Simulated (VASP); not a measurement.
Wanted: the native input for a VASP 6.6.1 run.

| Item | Value |
| --- | --- |
| Task | single point |
| Functional | PBE |
| Potentials or basis | VASP PAW PBE potentials, release 64 (Si, W_sv) |
| Cutoff | 520 eV |
| k mesh | 14 × 14 × 14 |
| Occupations | gaussian, width 0.15 eV |
| Spin | no spin polarisation |
| Dipole correction | no |
| Further INCAR settings | ALGO = Fast; EDIFF = 1e-06; NBANDS = 31 |

The structure of SiW3 lies in POSCAR:

```
SiW3
1.0
   -2.6037661906      2.6037661906      2.6818791763
    2.6037661906     -2.6037661906      2.6818791763
    2.6037661906      2.6037661906     -2.6818791763
Si W
1 3
Direct
    0.0000000000      0.0000000000      0.0000000000
    0.5000000000      0.5000000000      0.0000000000
    0.5000000000      0.0000000000      0.5000000000
    0.0000000000      0.5000000000      0.5000000000
```

This cell differs from its parent crystal: strain +0.0300 x Voigt [0, 0, 1, 0, 0, 0].

One way to write it, as run:

INCAR

```
PREC = Accurate ; ENCUT = 520
EDIFF = 1E-6 ; ISMEAR = 0
SIGMA = 0.15 ; LREAL = F
LASPH = T ; NELM = 60
ALGO = Fast ; ISIF = 2
LWAVE = F ; LCHARG = T
GGA = PE ; LELF = T
LVHAR = T ; NBANDS = 31
```

KPOINTS

```
regular mesh
0
Gamma
  14 14 14
```

Potentials or basis: VASP PAW PBE potentials, release 64 (Si, W_sv).

The run is started by

```bash
$ cat potpaw_PBE.64/Si/POTCAR potpaw_PBE.64/W_sv/POTCAR > POTCAR
$ mpirun -np 1 vasp_std > vasp.out
```

Results of the run:

| Item | Value |
| --- | --- |
| Pressure | -4.7 GPa |
| Band gap on the k mesh | zero (bands 23 and 24 overlap by 1.65 eV) |

Caveat: the cell differs from its parent crystal (strain +0.0300 x Voigt [0, 0, 1, 0, 0, 0]); the stress differs along the axes, from -10 to -2 GPa; spin-orbit coupling is left out, which moves the levels of the heavy elements.

Run time: 16 min on 1 thread of AMD EPYC 7R43 64-Core Processor (Zen 3), with other jobs on the host, peak memory 0.49 GiB.
